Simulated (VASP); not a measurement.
# H21ClO10 in VASP: notebook, part 2 of 2

VASP 6.6.1. Earlier steps stand in the parts before.

## Step 3: Single point, PBE+D3(BJ)

The input, INCAR:

```
SYSTEM = H21ClO10
  ALGO = Normal
  EDIFF = 1E-6
  ENCUT = 520
  GGA = PE
  GGA_COMPAT = .FALSE.
  ISIF = 2
  ISMEAR = -1
  IVDW = 12
  LASPH = .TRUE.
  LCHARG = .TRUE.
  LELF = .TRUE.
  LREAL = Auto
  LVHAR = .TRUE.
  LWAVE = .FALSE.
  NBANDS = 66
  NELM = 120
  PREC = Accurate
  SIGMA = 0.05
```

The input, KPOINTS:

```
k-points
0
G
  1 1 1
  0 0 0
```

The input, POSCAR:

```
H21ClO10
1.0
    7.2817080000      0.0000000000      0.0000000000
    0.0000000000      7.2817080000      0.0000000000
    0.0000000000      0.0000000000      7.2817080000
O H Cl
10 21 1
Direct
    0.4570905617      0.6613970239      0.4784729077
    0.4085991913      0.1637802560      0.3644062629
    0.2124776220      0.9052271802      0.1502806759
    0.6698565776      0.3025389098      0.1188320103
    0.8989237141      0.0747489463     -0.0105881752
    0.5208942737      0.9353849399      0.8998712939
    0.2316352153      0.4830048115      0.2265402568
    0.2085637051      0.0823707844      0.7072928494
    0.4139550776      0.5089465274      0.9004480817
    0.9013407294      0.5785043839      0.2122441603
    0.3553973875      0.7326852436      0.5064471138
    0.4106866136      0.5804819419      0.3818472260
    0.3332597242      0.2466866290      0.2830105245
    0.3858572741      0.0327533046      0.3238800567
    0.3300873916      0.9114757142      0.0773719572
    0.1826906544      0.7754499356      0.1666092626
    0.7739805002      0.2256064099      0.0617574888
    0.5903697319      0.2255926769      0.1982089916
    0.9458220516      0.1152751525     -0.1326474503
    1.0085408533      0.0239916239      0.0535451298
    0.5247120593      0.7971618747      0.8884179371
    0.6419922359      0.9622742357      0.9386671369
    0.2701701304      0.4887177569      0.0984796424
    0.0958566314      0.4963807942      0.2255240117
    0.2581537189      0.1165660584      0.5910975831
    0.3227814134      0.0552754931      0.7721540056
    0.5178592715      0.4382488284      0.9543640036
    0.4089974495      0.4854492929      0.7687756774
    0.8028198879      0.4910523740      0.1837892978
    0.8568456741      0.6660662581      0.3016325291
    0.7003988625      0.2498177625      0.4597822379
    0.8248476868      0.3202545337      0.5669274297
```

Potentials or basis: VASP PAW PBE potentials, release 64 (O, H, Cl).

On the command line:

```sh
$ cat potpaw_PBE.64/O/POTCAR potpaw_PBE.64/H/POTCAR potpaw_PBE.64/Cl/POTCAR > POTCAR
$ mpirun -np 1 vasp_gam > vasp.out
```

OUTCAR:

```text
SYSTEM = H21ClO10
   EDIFF = 1E-6
   ENCUT = 520
   GGA = PE
   ISIF = 2
   ISMEAR = -1
   IVDW = 12
   LASPH = .TRUE.
   LREAL = Auto
   NELM = 120
   PREC = Accurate
 IVDW          = 12

 ion  position               nearest neighbor table
   1  0.457  0.661  0.478-  11 0.93  12 0.98
   2  0.409  0.164  0.364-  13 1.01  14 1.01
   3  0.212  0.905  0.150-  16 0.98  15 1.01
   4  0.670  0.303  0.119-  18 0.99  17 1.03
   5  0.899  0.075  0.989-  20 1.00  19 1.00
   6  0.521  0.935  0.900-  22 0.95  21 1.01
   7  0.232  0.483  0.227-  23 0.97  24 0.99
   8  0.209  0.082  0.707-  25 0.95  26 0.98
   9  0.414  0.509  0.900-  28 0.97  27 1.00
  10  0.901  0.579  0.212-  30 0.97  29 0.98
  11  0.355  0.733  0.506-   1 0.93
  12  0.411  0.580  0.382-   1 0.98
  13  0.333  0.247  0.283-   2 1.01
  14  0.386  0.033  0.324-   2 1.01
  15  0.330  0.911  0.077-   3 1.01
  16  0.183  0.775  0.167-   3 0.98
[... 14 lines left out ...]
  31  0.700  0.250  0.460-  32 1.30
  32  0.825  0.320  0.567-  31 1.30

  LATTYP: Found a simple cubic cell.
 ALAT       =     7.2817080000

  Lattice vectors:

 A1 = (   7.2817080000,   0.0000000000,   0.0000000000)
 A2 = (   0.0000000000,   7.2817080000,   0.0000000000)
 A3 = (   0.0000000000,   0.0000000000,   7.2817080000)

Analysis of symmetry for initial positions (statically):
=====================================================================
 Subroutine PRICEL returns:
 Original cell was already a primitive cell.

 Routine SETGRP: Setting up the symmetry group for a
 simple cubic supercell.

 Subroutine GETGRP returns: Found  1 space group operations
 (whereof  1 operations were pure point group operations)
 out of a pool of 48 trial point group operations.

The static configuration has the point symmetry C_1 .

Analysis of symmetry for dynamics (positions and initial velocities):
=====================================================================
 Subroutine PRICEL returns:
 Original cell was already a primitive cell.

 Routine SETGRP: Setting up the symmetry group for a
 simple cubic supercell.

 Subroutine GETGRP returns: Found  1 space group operations
 (whereof  1 operations were pure point group operations)
 out of a pool of 48 trial point group operations.

The dynamic configuration has the point symmetry C_1 .

 Subroutine INISYM returns: Found  1 space group operations
 (whereof  1 operations are pure point group operations),
 and found     1 'primitive' translations

----------------------------------------------------------------------------------------

                                     Primitive cell

  volume of cell :     386.1000

  direct lattice vectors                    reciprocal lattice vectors
     7.281708000  0.000000000  0.000000000     0.137330418  0.000000000  0.000000000
     0.000000000  7.281708000  0.000000000     0.000000000  0.137330418  0.000000000
     0.000000000  0.000000000  7.281708000     0.000000000  0.000000000  0.137330418

  length of vectors
     7.281708000  7.281708000  7.281708000     0.137330418  0.137330418  0.137330418

  position of ions in fractional coordinates (direct lattice)
     0.457090562  0.661397024  0.478472908
     0.408599191  0.163780256  0.364406263
     0.212477622  0.905227180  0.150280676
     0.669856578  0.302538910  0.118832010
     0.898923714  0.074748946  0.989411825
     0.520894274  0.935384940  0.899871294
[... 24 lines left out ...]
     0.700398863  0.249817763  0.459782238
     0.824847687  0.320254534  0.566927430

  ion indices of the primitive-cell ions
   primitive index   ion index
                 1           1
                 2           2
                 3           3
                 4           4
                 5           5
                 6           6
[... 24 lines left out ...]
                31          31
                32          32

----------------------------------------------------------------------------------------

 KPOINTS: k-points

Automatic generation of k-mesh.
 Grid dimensions read from file:
 generate k-points for:    1    1    1

 Generating k-lattice:

  Cartesian coordinates                     Fractional coordinates (reciprocal lattice)
     0.137330418  0.000000000  0.000000000     1.000000000  0.000000000  0.000000000
     0.000000000  0.137330418  0.000000000     0.000000000  1.000000000  0.000000000
     0.000000000  0.000000000  0.137330418     0.000000000  0.000000000  1.000000000

  Length of vectors
     0.137330418  0.137330418  0.137330418

  Shift w.r.t. Gamma in fractional coordinates (k-lattice)
     0.000000000  0.000000000  0.000000000

 Subroutine IBZKPT returns following result:
 ===========================================

 Found      1 irreducible k-points:

 Following reciprocal coordinates:
            Coordinates               Weight
  0.000000  0.000000  0.000000      1.000000
   k-points           NKPTS =      1   k-points in BZ     NKDIM =      1   number of bands    NBANDS=     66
   number of dos      NEDOS =    301   number of ions     NIONS =     32
   total plane-waves  NPLWV = 157464
   dimension x,y,z NGX =    54 NGY =   54 NGZ =   54
   dimension x,y,z NGXF=   108 NGYF=  108 NGZF=  108
   ions per type =              10  21   1
   NGX,Y,Z   is equivalent  to a cutoff of  12.33, 12.33, 12.33 a.u.
   NGXF,Y,Z  is equivalent  to a cutoff of  24.66, 24.66, 24.66 a.u.
 SYSTEM =  H21ClO10
   PREC   = accura    normal or accurate (medium, high low for compatibility)
   ISTART =      0    job   : 0-new  1-cont  2-samecut
   ICHARG =      2    charge: 1-file 2-atom 10-const
   ISPIN  =      1    spin polarized calculation?
   LNONCOLLINEAR =      F non collinear calculations
   LSORBIT =      F    spin-orbit coupling
   LASPH  =      T    aspherical Exc in radial PAW
   ENCUT  =  520.0 eV  38.22 Ry    6.18 a.u.  13.54 13.54 13.54*2*pi/ulx,y,z
   NELM   =    120;   NELMIN=  2; NELMDL= -5     # of ELM steps
   EDIFF  = 0.1E-05   stopping-criterion for ELM
   LREAL  =      T    real-space projection
   EDIFFG = 0.1E-04   stopping-criterion for IOM
   NSW    =      0    number of steps for IOM
   IBRION =     -1    ionic relax: 0-MD 1-quasi-New 2-CG
   NFREE  =      0    steps in history (QN), initial steepest desc. (CG)
   ISIF   =      2    stress and relaxation
   ISYM   =      2    0-nonsym 1-usesym 2-fastsym
   POTIM  = 0.5000    time-step for ionic-motion
   TEBEG  =    0.0;   TEEND  =   0.0 temperature during run
   PSTRESS=    0.0 pullay stress
   NELECT =      88.0000    total number of electrons
   NUPDOWN=      -1.0000    fix difference up-down
   EMIN   =  10.00;   EMAX   =-10.00  energy-range for DOS
   EFERMI =   0.00;   METHOD = LEGACY
   ISMEAR =    -1;   SIGMA  =   0.05  broadening in eV -4-tet -1-fermi 0-gaus
   EFERMI_NEDOS =   21; number of points for ismear=-14 and -15
   IALGO  =     38    algorithm
   IMIX   =      4    mixing-type and parameters
     AMIX     =   0.40;   BMIX     =  1.00
     AMIX_MAG =   1.60;   BMIX_MAG =  1.00
  volume/ion in A,a.u.               =      12.07        81.42
  Fermi-wavevector in a.u.,A,eV,Ry     =   1.000006  1.889737 13.605980  1.000011
  Thomas-Fermi vector in A             =   2.132333
   LORBIT       =      0    0 simple, 1 ext, 2 COOP (PROOUT), +10 PAW based schemes
   GGA     = PE    functional components
   LHFCALC =     F    Hartree Fock is set to
   AEXX    =    0.0000 exact exchange contribution
   IVDW    =    12    specifies the selected vdW correction
   LEPSILON=     F    determine dielectric tensor
   LRPA    =     F    only Hartree local field effects (RPA)
 non-spin polarized calculation
  energy-cutoff  :      520.00
  volume of cell :      386.10
 maximum number of plane-waves:      5198
 NGX is ok and might be reduce to    54

 number of electron      87.9999994 magnetization

 Free energy of the ion-electron system (eV)
  ---------------------------------------------------
  ext. energy  EPLUGINS =         0.00000000
  ---------------------------------------------------
  free energy    TOTEN  =      -152.23148061 eV

  energy without entropy =     -152.23148061  energy(sigma->0) =     -152.23148061

 E-fermi :  -2.5813     XC(G=0):  -6.2930

 val. band max:       -3.8004926428   @ k =   0.0000   0.0000   0.0000
 cond. band min:       0.7805082571   @ k =   0.0000   0.0000   0.0000
 fundamental gap:      4.5810008999
 Fermi energy:        -2.5812910194

 k-point     1 :       0.0000    0.0000    0.0000
  band No.  band energies     occupation
      1     -22.9978      2.00000
      2     -22.7790      2.00000
      3     -22.6412      2.00000
      4     -22.5308      2.00000
      5     -22.3762      2.00000
      6     -22.3181      2.00000
[... 48 lines left out ...]
     55       5.7121      0.00000
     56       5.7960      0.00000
 [bands above 56 left out]

------------------------ aborting loop because EDIFF is reached ----------------------------------------

 Edisp (eV)   -1.04818

 E8    (eV) :    -0.2251

  FORCE on cell =-STRESS in cart. coord.  units (eV):
  Direction    XX          YY          ZZ          XY          YZ          ZX
  --------------------------------------------------------------------------------------
  -------------------------------------------------------------------------------------
  Total       1.25118    -2.51684     0.74828    -0.63159     1.49021     0.03431
  in kB       5.19197   -10.44400     3.10510    -2.62088     6.18385     0.14236
  external pressure =       -0.72 kB  Pullay stress =        0.00 kB

 VOLUME and BASIS-vectors are now :
 -----------------------------------------------------------------------------
  energy-cutoff  :      520.00
  volume of cell :      386.10
      direct lattice vectors                 reciprocal lattice vectors
     7.281708000  0.000000000  0.000000000     0.137330418  0.000000000  0.000000000
     0.000000000  7.281708000  0.000000000     0.000000000  0.137330418  0.000000000
     0.000000000  0.000000000  7.281708000     0.000000000  0.000000000  0.137330418

 POSITION                                       TOTAL-FORCE (eV/Angst)
 -----------------------------------------------------------------------------------
      3.32840      4.81610      3.48410         2.254692     -1.352861     -0.311797
      2.97530      1.19260      2.65350        -0.000151     -0.833687     -0.770105
      1.54720      6.59160      1.09430         0.626335      0.307521     -0.251944
      4.87770      2.20300      0.86530         0.075822      0.416712     -0.405428
      6.54570      0.54430      7.20461         0.529373      0.093083     -0.884073
      3.79300      6.81120      6.55260        -1.519797     -2.083530     -0.197485
[... 24 lines left out ...]
      5.10010      1.81910      3.34800         0.038939      0.135656      0.249143
      6.00630      2.33200      4.12820        -0.118494     -0.204276      0.049072
 -----------------------------------------------------------------------------------
    total drift:                                0.010441      0.005918     -0.005307

  FREE ENERGIE OF THE ION-ELECTRON SYSTEM (eV)
  ---------------------------------------------------
  free  energy   TOTEN  =      -153.2796561762 eV

  energy  without entropy=     -153.2796561761  energy(sigma->0) =     -153.27965618
```

Run time: 2.2 min. Hardware: 1 thread of Intel Xeon (Emerald Rapids), shared host; peak memory 0.37 GiB.

What came out:

```yaml
Free_energy: -153.2797 eV
Pressure: -0.1 GPa
Largest_force: 2.705 eV/Å
Band_gap_on_the_k_mesh: 4.58 eV
Dispersion_energy_per_atom: -0.033 eV
```

Forces in eV/Å, atoms in the order of the input:
```
O    2.255 -1.353 -0.312
O    0.000 -0.834 -0.770
O    0.626  0.308 -0.252
O    0.076  0.417 -0.405
O    0.529  0.093 -0.884
O   -1.520 -2.084 -0.197
O    0.817 -0.530  0.297
O   -0.245 -0.323  1.024
O    0.372  0.270  0.301
O    0.095  0.641 -0.363
H   -2.075  1.590  0.694
H   -0.296 -0.126 -0.142
H    0.015 -0.311  0.695
H   -0.213  1.380  0.207
H   -0.812 -0.201  0.089
H    0.220 -0.114 -0.073
H   -0.705 -0.071  0.610
H    0.277  0.138 -0.144
H    0.017 -0.430  0.544
H   -0.044 -0.032 -0.126
H   -0.343  1.017 -0.144
H    1.784  0.737  0.471
H    0.222 -0.004 -0.678
H   -0.383  0.145  0.218
H    0.163  0.592 -1.443
H    0.039 -0.219  0.442
H   -0.159 -0.087 -0.266
H    0.146 -0.047 -0.017
H   -0.534 -0.407  0.120
H   -0.243 -0.086  0.206
H    0.039  0.136  0.249
Cl  -0.118 -0.204  0.049
```

Stress tensor (GPa, compression positive):
```
 0.52 -0.26  0.01
-0.26 -1.04  0.62
 0.01  0.62  0.31
```

Levels at points of the mesh, in eV from the valence-band top:
```csv
k point,band 42,band 43,band 44,band 45,band 46,band 47
"(0.00, 0.00, 0.00)",-0.49,-0.28,0.00,4.58,6.95,7.28
```

Caveat: the k points lie up to 0.86 Å⁻¹ apart; the atoms stand as in a frame of molecular dynamics.

## Step 4: Single point, PBE+D3(BJ)

The input, INCAR:

```
PREC = Accurate
ENCUT = 520
EDIFF = 1E-6
ISMEAR = -1
SIGMA = 0.05
LREAL = Auto
LASPH = T
NELM = 120
ALGO = Normal
ISIF = 2
LWAVE = F
LCHARG = T
GGA = PE
IVDW = 12
LELF = T
LVHAR = T
NBANDS = 66
GGA_COMPAT = F
```

The input, KPOINTS:

```
Automatic mesh
0
Gamma
  1 1 1
```

The input, POSCAR:

```
H21ClO10
1.0
    7.2817080000      0.0000000000      0.0000000000
    0.0000000000      7.2817080000      0.0000000000
    0.0000000000      0.0000000000      7.2817080000
O H Cl
10 21 1
Direct
    0.4568708331      0.6326949666      0.4713179930
    0.3777273134      0.1618164310      0.3747609764
    0.2172429875      0.8998163618      0.1572433281
    0.6525666780      0.3284256935      0.0956506358
    0.8944467424      0.0252001316     -0.0342914053
    0.4968065185      0.8778984271      0.8894067161
    0.2300971146      0.4634901592      0.2086323703
    0.2102666023      0.0718650075      0.7257363245
    0.4451977476      0.5346410485      0.8902032325
    0.8696311360      0.6114499510      0.2471947516
    0.4410778350      0.7578441761      0.5228992978
    0.3735250027      0.6226149140      0.3661366262
    0.3247040392      0.2749904281      0.3166152776
    0.2926099206      0.0614828279      0.3193893521
    0.3349214223      0.8916864010      0.0951837124
    0.1806718973      0.7786909335      0.1973163439
    0.7413095938      0.2380622788      0.0587499526
    0.5677788783      0.2512459989      0.1810564225
    0.9807726429      0.0460606220     -0.1368497611
    0.9789186823     -0.0242250857      0.0500020050
    0.4954469473      0.7414881234      0.9025355040
    0.6234663626      0.9186992942      0.8985529219
    0.2665308743      0.4684889864      0.0788139266
    0.0888527801      0.4818237699      0.2071629348
    0.2292456660      0.1004160013      0.5971126554
    0.3000120301     -0.0119752124      0.7616344956
    0.5363027466      0.4501004435      0.9512603362
    0.4390453449      0.5066805755      0.7595058742
    0.7634884563      0.5442129786      0.1860140505
    0.8395145754      0.5942973819      0.3771779918
    0.6561098028      0.2992017807      0.5434988604
    0.8254244746      0.3167800741      0.5925395525
```

On the command line:

```sh
$ cat potpaw_PBE.64/O/POTCAR potpaw_PBE.64/H/POTCAR potpaw_PBE.64/Cl/POTCAR > POTCAR
$ mpirun -np 1 vasp_gam > vasp.out
```

It took 48 s on 1 thread of Intel Xeon 8481C, shared host; peak memory 0.38 GiB.

Results (log left out):

```yaml
Free_energy: -153.4008 eV
Pressure: -0.4 GPa
Largest_force: 2.966 eV/Å
Band_gap_on_the_k_mesh: 4.62 eV
Dispersion_energy_per_atom: -0.033 eV
```

Forces in eV/Å, atoms in the order of the input:
```
O    0.075  0.787  0.639
O   -1.047 -0.609 -0.934
O   -0.735  0.591  0.730
O   -2.045 -0.663  1.772
O   -1.196  0.940 -1.475
O   -0.290  0.485  0.235
O   -1.737  0.397 -0.157
O   -2.477  1.601 -0.312
O   -0.094 -0.445  0.277
O   -0.800 -0.627 -0.471
H    0.143 -0.785 -0.416
H   -0.099 -0.206  0.109
H   -0.113 -0.185  0.366
H    1.226  0.908  0.265
H    0.626 -0.171 -0.775
H   -0.016 -0.455 -0.010
H    1.152 -0.886 -0.699
H    0.974  1.141 -0.975
H   -0.165  0.225 -0.306
H    1.161 -0.911  1.702
H    0.052 -0.190 -0.240
H    0.434  0.139  0.094
H    0.185  0.065 -0.224
H    1.341 -0.027  0.266
H    0.364  0.188 -0.273
H    2.105 -1.553  0.817
H   -0.173 -0.075 -0.289
H   -0.004 -0.061 -0.158
H    1.180  0.396  0.529
H    0.069  0.060 -0.099
H   -0.089 -0.054 -0.077
Cl  -0.007 -0.020  0.088
```

Stress tensor (GPa, compression positive):
```
-1.38 -1.66  0.62
-1.66  0.16 -0.51
 0.62 -0.51 -0.06
```

Levels at points of the mesh, in eV from the valence-band top:
```tsv
k point	band 40	band 41	band 42	band 43	band 44	band 45	band 46	band 47	band 48	band 49
(0.00, 0.00, 0.00)	-0.49	-0.44	-0.39	-0.26	0.00	4.62	6.65	7.43	7.72	7.80
```

Caveat: the k points lie up to 0.86 Å⁻¹ apart; the atoms stand as in a frame of molecular dynamics.

## Step 5: Overview

| cell | gap on the mesh (eV) | pressure (GPa) | largest force (eV/Å) |
| --- | --- | --- | --- |
| as given, atomic positions A | 4.47 | 0.2 | 1.95 |
| as given, atomic positions B | 4.58 | -0.1 | 2.71 |
| as given, atomic positions C | 4.62 | -0.4 | 2.97 |

Alike in all rows: task single point; level PBE+D3(BJ); potentials or basis VASP PAW PBE potentials, release 64 (O, H, Cl); no spin polarisation; k mesh 1 × 1 × 1; cutoff (eV) 520; smearing fermi-dirac 0.05 eV.

Caveats: all runs use coarse meshes; the atoms stand as in a frame of molecular dynamics (at least some runs).

Absolute energies hang on the potentials; compare differences alone.
